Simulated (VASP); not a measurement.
Write the native input for VASP 6.6.1 that does the following.

```
Task                   : single point
Functional             : PBE
Potentials or basis    : VASP PAW PBE potentials, release 64 (Cs_sv, H, S)
Cutoff                 : 520 eV
k mesh                 : 4 × 4 × 4
Occupations            : gaussian, width 0.02 eV
Spin                   : no spin polarisation
Dipole correction      : no
Further INCAR settings : ALGO = Normal; EDIFF = 1e-07; NBANDS = 44
```

The structure of CsHS lies in POSCAR:

```
CsHS
1.0
   -4.1987177838      4.1987177838      4.6464661728
    4.1987177838     -4.1987177838      4.6464661728
    4.1987177838      4.1987177838     -4.6464661728
Cs H S
4 4 4
Direct
    0.2500000000      0.7500000000      0.5000000000
    0.2695425703      0.2695425703      0.0000000000
    0.7304574297      0.7304574297      0.0000000000
    0.7500000000      0.2500000000      0.5000000000
    0.0872068469      0.2388184893      0.3260253362
    0.2388184893      0.9127931531      0.1516116424
    0.7611815107      0.0872068469      0.8483883576
    0.9127931531      0.7611815107      0.6739746638
    0.2380906459      0.7501412251      0.9882318710
    0.2498587749      0.2380906459      0.4879494208
    0.7501412251      0.7619093541      0.5120505792
    0.7619093541      0.2498587749      0.0117681290
```

One way to write it, as run:

INCAR

```
SYSTEM = CsHS
ALGO     = Normal         ! electronic algorithm
EDIFF    = 1E-7           ! SCF threshold, eV
ENCUT    = 520            ! plane-wave cutoff, eV
GGA      = PE             ! functional
ISIF     = 2              ! what is computed and relaxed
ISMEAR   = 0              ! smearing method
LASPH    = .TRUE.         ! aspherical terms in the spheres
LCHARG   = .FALSE.        ! write CHGCAR
LREAL    = .FALSE.        ! projectors in reciprocal space
LWAVE    = .FALSE.        ! write WAVECAR
NBANDS   = 44             ! bands
NELM     = 100            ! most SCF steps
PREC     = Accurate       ! precision mode
SIGMA    = 0.02           ! smearing width, eV
```

KPOINTS

```
k-points
0
G
  4 4 4
  0 0 0
```

Potentials or basis: VASP PAW PBE potentials, release 64 (Cs_sv, H, S).

Command:

```sh
$ cat potpaw_PBE.64/Cs_sv/POTCAR potpaw_PBE.64/H/POTCAR potpaw_PBE.64/S/POTCAR > POTCAR
$ mpirun -np 1 vasp_std > vasp.out
```

It gave:

```json
{
 "Pressure": "-0.1 GPa",
 "Largest force": "0.088 eV/Å",
 "Band gap on the k mesh": "3.45 eV"
}
```

Caveat: spin-orbit coupling is left out, which moves the levels of the heavy elements.

Run time: 2.2 min on 1 thread of Intel(R) Xeon(R) 6975P-C (Granite Rapids), with other jobs on the host, peak memory 0.51 GiB.
